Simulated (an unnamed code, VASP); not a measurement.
## One calculation of ReP, two programs

File POSCAR:

```
ReP
1.0
    0.0000000000      2.4404393198      2.4404393198
    2.4404393198      0.0000000000      2.4404393198
    2.4404393198      2.4404393198      0.0000000000
Re P
1 1
Direct
    0.5000000000      0.5000000000      0.5000000000
    0.0000000000      0.0000000000      0.0000000000
```

The input INCAR.step1:

```
SYSTEM = ReP
ALGO = Normal
EDIFF = 1E-5
ENCUT = 660
GGA = PE
GGA_COMPAT = .False.
ISMEAR = 0
LASPH = .True.
LCHARG = .False.
LREAL = .False.
LWAVE = .True.
NBANDS = 13
NELM = 120
PREC = Accurate
SIGMA = 0.05
```

File INCAR.step2:

```
SYSTEM = ReP
ALGO = Normal
EDIFF = 1E-6
ENCUT = 660
GGA_COMPAT = .False.
ISIF = 2
ISMEAR = 0
ISTART = 1
LASPH = .True.
LCHARG = .False.
LMIXTAU = .True.
LREAL = .False.
LWAVE = .False.
METAGGA = R2SCAN
NBANDS = 13
NELM = 120
PREC = Accurate
SIGMA = 0.05
```

Contents of KPOINTS:

```
k-points
0
Gamma
  12 12 12
  0 0 0
```

Input for the unnamed code:

```yaml
crystal:
  lattice:
    - [0.0, 2.4404393198, 2.4404393198]
    - [2.4404393198, 0.0, 2.4404393198]
    - [2.4404393198, 2.4404393198, 0.0]
  atoms:
    - { symbol: Re, position: [0.5, 0.5, 0.5] }
    - { symbol: P, position: [0.0, 0.0, 0.0] }
basis:
  ecutwfc: 500
  ecutrho_ratio: 4
kpoints:
  mp_grid: { grid: [12, 12, 12] }
hamiltonian:
  xc: r2scan
scf:
  occupations: { method: gaussian, width: 0.05 }
output:
  forces: true
  stress: true
  eigenvalues: true
```

Alike in both runs: task single point; functional r2SCAN; k mesh 12 × 12 × 12; occupations gaussian, width 0.05 eV; no spin polarisation.

|  | VASP | unnamed code |
| --- | --- | --- |
| version | VASP 6.6.1 | unnamed code |
| potentials or method | VASP PAW PBE potentials, release 64 (Re, P) | scalar-relativistic, plane waves, PAW |
| plane-wave cutoff (eV) | 660 | 500 |
| valence electrons in the cell | 12 | 20 |

```csv
,VASP,unnamed code,unnamed code less VASP
gap on the k mesh at the Fermi level (eV),none,none,-
pressure (GPa),2.8,1.5,-1.22
```

VASP's potentials were made for PBE, not for r2SCAN. A gap of «none» marks a metal or a gap that the smearing closes. With one functional, cell and mesh, what is left measures potentials, basis and numerics. VASP's potentials hold 12 valence electrons a cell and the unnamed code's 20, so a difference there can come from the potentials and not from the codes.

Neither program's run includes spin-orbit coupling.

Cost of the runs:

|  | unnamed code | VASP |
| --- | --- | --- |
| wall time | 2.6 s | not given |
| run on | 2 threads | 1 core |
| processor | Arm Neoverse V1 | Intel Xeon 8259CL |
| launch command | `dft run input.yaml --threads 2 --pin off --max-ram 2662MiB --backend cpu --events-out ev --progress --plain --runs-dir out` | `mpirun -np 1 vasp_std > vasp.out` |

Each run was timed once on a host shared with other jobs, which can slow it. A run may also have computed things that aren't shown. The unnamed code was a development build.
